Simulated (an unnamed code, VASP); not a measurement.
## GaAs in VASP and in the unnamed code

Contents of INCAR:

```
SYSTEM = GaAs
PREC     = Accurate       ! precision mode
ENCUT    = 450            ! plane-wave cutoff, eV
EDIFF    = 1E-7           ! SCF threshold, eV
ISMEAR   = 0              ! smearing method
SIGMA    = 0.01           ! smearing width, eV
LREAL    = .FALSE.        ! projectors in reciprocal space
LASPH    = .TRUE.         ! aspherical terms in the spheres
NELM     = 120            ! most SCF steps
ALGO     = Normal         ! electronic algorithm
ISIF     = 2              ! what is computed and relaxed
LWAVE    = .FALSE.        ! write WAVECAR
LCHARG   = .FALSE.        ! write CHGCAR
GGA      = CA             ! functional
IBRION   = 2              ! ionic algorithm
NSW      = 60             ! ionic steps
EDIFFG   = -0.002         ! ionic threshold
GGA_COMPAT= .FALSE.      
NELMIN   = 4
```

The input KPOINTS:

```
regular mesh
0
G
  9 9 9
  0 0 0
```

Contents of POSCAR:

```
GaAs
1.0
    0.0438397220      2.8353914156      2.8353914156
    2.8353914156      0.0438397220      2.8353914156
    2.8353914156      2.8353914156      0.0438397220
Ga As
1 1
Direct
    0.0009826302      0.0009826302      0.0009826302
    0.2490173698      0.2490173698      0.2490173698
```

Input for the unnamed code:

```yaml
crystal:
  lattice:
    - [0.043839722, 2.8353914156, 2.8353914156]
    - [2.8353914156, 0.043839722, 2.8353914156]
    - [2.8353914156, 2.8353914156, 0.043839722]
  atoms:
    - { symbol: Ga, position: [0.0009826302, 0.0009826302, 0.0009826302] }
    - { symbol: As, position: [0.2490173698, 0.2490173698, 0.2490173698] }
basis:
  ecutwfc: 420
kpoints:
  mp_grid: { grid: [9, 9, 9] }
hamiltonian:
  xc: lda
scf:
  occupations: { method: gaussian, width: 0.01 }
output:
  forces: true
  stress: true
  eigenvalues: true
relax:
  adjacent_minimum: "off"
  f_tol: 0.002
  max_steps: 40
```

Change from the starting cell: strained cell.

Alike in both runs: task relaxation of the atoms; functional LDA; k mesh 9 × 9 × 9; occupations gaussian, width 0.01 eV; no spin polarisation.

|  | VASP | unnamed code |
| --- | --- | --- |
| version | VASP 6.6.1 | unnamed code |
| potentials or method | VASP PAW LDA potentials, release 64 (Ga_d, As) | scalar-relativistic, plane waves, PAW |
| plane-wave cutoff (eV) | 450 | 420 |
| valence electrons in the cell | 18 | 28 |

```csv
,VASP,unnamed code,unnamed code less VASP
"gap on the k mesh at the Fermi level, each at its own relaxed structure (eV)",0.36,0.32,-0.046
```

LDA's correlation is that of Perdew and Zunger in VASP and of Perdew and Wang (1992) in the unnamed code. VASP's potentials hold 18 valence electrons a cell and the unnamed code's 28, so a difference there can come from the potentials and not from the codes. The unnamed code's warnings: stress scf threshold loose.

Time and hardware:

- unnamed code: 2.2 s of wall time on 4 threads of an Intel Xeon Platinum 8488C (Sapphire Rapids), started by `dft run input.yaml --threads 4 --pin off --max-ram 8192MiB --backend cpu --events-out ev --progress --plain --runs-dir out`.

Each time is that of a single run on a shared host, so it is rough. The unnamed code's time covers its whole relaxation, of 2 steps. The unnamed code was a development build.
